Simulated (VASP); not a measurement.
# TiO2 (P4_2/mnm) in VASP: further runs, part 2 of 2

VASP 6.6.1. The steps go on from the part before.

### Step 4. Electric field gradients, PBE (10.51 Å³/atom)

This run uses another cell than the first one, of 10.51 Å³/atom.

INCAR reads:

```
PREC     = Accurate       # precision mode
ENCUT    = 520            # plane-wave cutoff, eV
EDIFF    = 1E-8           # SCF threshold, eV
ISMEAR   = -1             # smearing method
SIGMA    = 0.05           # smearing width, eV
LREAL    = False          # projectors in reciprocal space
LASPH    = True           # aspherical terms in the spheres
NELM     = 60             # most SCF steps
ALGO     = Normal         # electronic algorithm
ISIF     = 2              # what is computed and relaxed
LWAVE    = False          # write WAVECAR
LCHARG   = False          # write CHGCAR
GGA      = PE             # functional
LEFG     = True         
NBANDS   = 33             # bands
```

KPOINTS reads:

```
regular mesh
0
Gamma
  7 7 10
```

POSCAR reads:

```
TiO2
1.0
    4.6092625706      0.0000000000      0.0000000000
    0.0000000000      4.6092625706      0.0000000000
    0.0000000000      0.0000000000      2.9688306370
Ti O
2 4
Direct
    0.0000000000      0.0000000000      0.0000000000
    0.5000000000      0.5000000000      0.5000000000
    0.3060000000      0.3060000000      0.0000000000
    0.1940000000      0.8060000000      0.5000000000
    0.6940000000      0.6940000000      0.0000000000
    0.8060000000      0.1940000000      0.5000000000
```

Potentials or basis: VASP PAW PBE potentials, release 64 (Ti_sv, O).

On the command line:

```
$ cat potpaw_PBE.64/Ti_sv/POTCAR potpaw_PBE.64/O/POTCAR > POTCAR
$ mpirun -np 1 vasp_std > vasp.out
```

OUTCAR:

```text
PREC = Accurate
   ENCUT = 520
   EDIFF = 1E-8
   ISMEAR = -1
   LREAL = False
   LASPH = True
   NELM = 60
   ISIF = 2
   GGA = PE

 ion  position               nearest neighbor table
   1  0.000  0.000  0.000-   4 1.95   6 1.95   4 1.95   6 1.95   5 1.99   3 1.99
   2  0.500  0.500  0.500-   3 1.95   5 1.95   3 1.95   5 1.95   4 1.99   6 1.99
   3  0.306  0.306  0.000-   2 1.95   2 1.95   1 1.99
   4  0.194  0.806  0.500-   1 1.95   1 1.95   2 1.99
   5  0.694  0.694  0.000-   2 1.95   2 1.95   1 1.99
   6  0.806  0.194  0.500-   1 1.95   1 1.95   2 1.99

  LATTYP: Found a simple tetragonal cell.
 ALAT       =     4.6092625706
 C/A-ratio  =     0.6441010013

  Lattice vectors:

 A1 = (   4.6092625706,   0.0000000000,   0.0000000000)
 A2 = (   0.0000000000,   4.6092625706,   0.0000000000)
 A3 = (   0.0000000000,   0.0000000000,   2.9688306370)

Analysis of symmetry for initial positions (statically):
=====================================================================
 Subroutine PRICEL returns:
 Original cell was already a primitive cell.

 Routine SETGRP: Setting up the symmetry group for a
 simple tetragonal supercell.

 Subroutine GETGRP returns: Found 16 space group operations
 (whereof  8 operations were pure point group operations)
 out of a pool of 16 trial point group operations.

The static configuration has the point symmetry D_2h.
 The point group associated with its full space group is D_4h.

Analysis of symmetry for dynamics (positions and initial velocities):
=====================================================================
 Subroutine PRICEL returns:
[... 1045 lines left out ...]
  Total        1.5876693      1.5876693      1.1331227     -0.0000000      0.0000000      0.0000000
  in kB       40.3294521     40.3294521     28.7832096     -0.0000000      0.0000000      0.0000000
  external PRESSURE =      36.4807046 kB  Pullay stress =       0.0000000 kB

 VOLUME and BASIS-vectors are now :
 -----------------------------------------------------------------------------
  energy-cutoff  :      520.00
  volume of cell :       63.07
      direct lattice vectors                 reciprocal lattice vectors
     4.609262571  0.000000000  0.000000000     0.216954444  0.000000000  0.000000000
     0.000000000  4.609262571  0.000000000     0.000000000  0.216954444  0.000000000
     0.000000000  0.000000000  2.968830637     0.000000000  0.000000000  0.336832956

 POSITION                                       TOTAL-FORCE (eV/Angst)
 -----------------------------------------------------------------------------------
      0.00000      0.00000      0.00000         0.000000      0.000000      0.000000
      2.30463      2.30463      1.48442         0.000000      0.000000      0.000000
      1.41043      1.41043      0.00000        -0.147044     -0.147044      0.000000
      0.89420      3.71507      1.48442         0.147044     -0.147044      0.000000
      3.19883      3.19883      0.00000         0.147044      0.147044     -0.000000
      3.71507      0.89420      1.48442        -0.147044      0.147044     -0.000000
 -----------------------------------------------------------------------------------
    total drift:                               -0.000000      0.000000      0.000000

  FREE ENERGIE OF THE ION-ELECTRON SYSTEM (eV)
  ---------------------------------------------------
  free  energy   TOTEN  =       -53.6601135171 eV

  energy  without entropy=      -53.6601135167  energy(sigma->0) =      -53.66011352

 Electric field gradients (V/A^2)
---------------------------------------------------------------------
 ion       V_xx      V_yy      V_zz      V_xy      V_xz      V_yz
---------------------------------------------------------------------
   1      12.641    12.641   -25.281     6.583    -0.000     0.000
   2      12.641    12.641   -25.281    -6.583     0.000     0.000
   3       0.891     0.891    -1.781    21.754     0.000     0.000
   4       0.891     0.891    -1.781   -21.754    -0.000     0.000
   5       0.891     0.891    -1.781    21.754    -0.000    -0.000
   6       0.891     0.891    -1.781   -21.754     0.000     0.000
---------------------------------------------------------------------

 Electric field gradients after diagonalization (V/A^2)
 (convention: |V_zz| > |V_xx| > |V_yy|)
----------------------------------------------------------------------
 ion       V_xx      V_yy      V_zz     asymmetry (V_yy - V_xx)/ V_zz
----------------------------------------------------------------------
   1      19.224     6.058   -25.281       0.521
   2      19.224     6.058   -25.281       0.521
   3     -20.864    -1.781    22.645       0.843
   4     -20.864    -1.781    22.645       0.843
   5     -20.864    -1.781    22.645       0.843
   6     -20.864    -1.781    22.645       0.843
----------------------------------------------------------------------

           NMR quadrupolar parameters

 Cq : quadrupolar parameter    Cq=e*Q*V_zz/h
 eta: asymmetry parameters     (V_yy - V_xx)/ V_zz
 Q  : nuclear electric quadrupole moment in mb (millibarn)
----------------------------------------------------------------------
 ion       Cq(MHz)       eta       Q (mb)
----------------------------------------------------------------------
   1      -0.061       0.521       1.000
   2      -0.061       0.521       1.000
   3       0.055       0.843       1.000
   4       0.055       0.843       1.000
   5       0.055       0.843       1.000
   6       0.055       0.843       1.000
----------------------------------------------------------------------
```

stdout:

```text
POSCAR found type information on POSCAR TiO
 POSCAR found :  2 types and       6 ions
 scaLAPACK will be used
 LDA part: xc-table for (Slater+PW92), standard interpolation
 POSCAR, INCAR and KPOINTS ok, starting setup
 FFT: planning ... GRIDC
 FFT: planning ... GRID_SOFT
 FFT: planning ... GRID
 WAVECAR not read
 entering main loop
ion   1

ion   2

ion   3

ion   4

ion   5

ion   6
```

Run time: 4.3 min. Hardware: 1 thread of Oxide Virtual Turin-like, shared host; peak memory 0.2 GiB.

Results:

- Free energy: -53.6601 eV
- Pressure: 3.6 GPa
- Largest force: 0.208 eV/Å
- Band gap on the k mesh: 1.88 eV
- Largest electric field gradient by atom: Ti -25.3; O +22.6 V/Å²

Forces in eV/Å, atoms in the order of the input:
```
Ti   0.000  0.000  0.000
Ti   0.000  0.000  0.000
O   -0.147 -0.147  0.000
O    0.147 -0.147  0.000
O    0.147  0.147  0.000
O   -0.147  0.147  0.000
```

Levels at points of the mesh, in eV from the valence-band top:
| k point | band 21 | band 22 | band 23 | band 24 | band 25 | band 26 | band 27 | band 28 |
| --- | --- | --- | --- | --- | --- | --- | --- | --- |
| (0.00, 0.00, 0.00) | -0.69 | -0.42 | -0.42 | 0.00 | 1.88 | 2.21 | 2.41 | 2.48 |
| (0.00, 0.00, 0.50) | -2.29 | -2.29 | -1.41 | -1.41 | 2.92 | 2.92 | 3.12 | 3.12 |

Electric field gradients, principal values (V/Å²):
```tsv
atom	least	middle	greatest (by size)
1 Ti	6.058	19.224	-25.281
2 Ti	6.058	19.224	-25.281
3 O	-1.781	-20.864	22.645
4 O	-1.781	-20.864	22.645
5 O	-1.781	-20.864	22.645
6 O	-1.781	-20.864	22.645
```

Caveat: the cell stands under pressure; without QUAD_EFG the Cq values of the log hold for a quadrupole moment of 1 mb, not for the nuclei. A k mesh can miss the band edges.

### Step 5. Summary

```tsv
cell	gap on the mesh (eV)	pressure (GPa)	largest force (eV/Å)
a = 4.548, b = 4.548, c = 2.959 Å, 6 atoms	1.94	10.9	0.35
a = 4.563, b = 4.563, c = 2.939 Å, 6 atoms	1.96	11.4	0.38
a = 4.609, b = 4.609, c = 2.969 Å, 6 atoms	1.88	3.6	0.21
```

Alike in all rows: task electric field gradients; level PBE; potentials or basis VASP PAW PBE potentials, release 64 (Ti_sv, O); no spin polarisation; k mesh 7 × 7 × 10; cutoff (eV) 520; smearing fermi-dirac 0.05 eV.

Caveats: the cell stands under pressure.

Absolute energies hang on the potentials; compare differences alone.
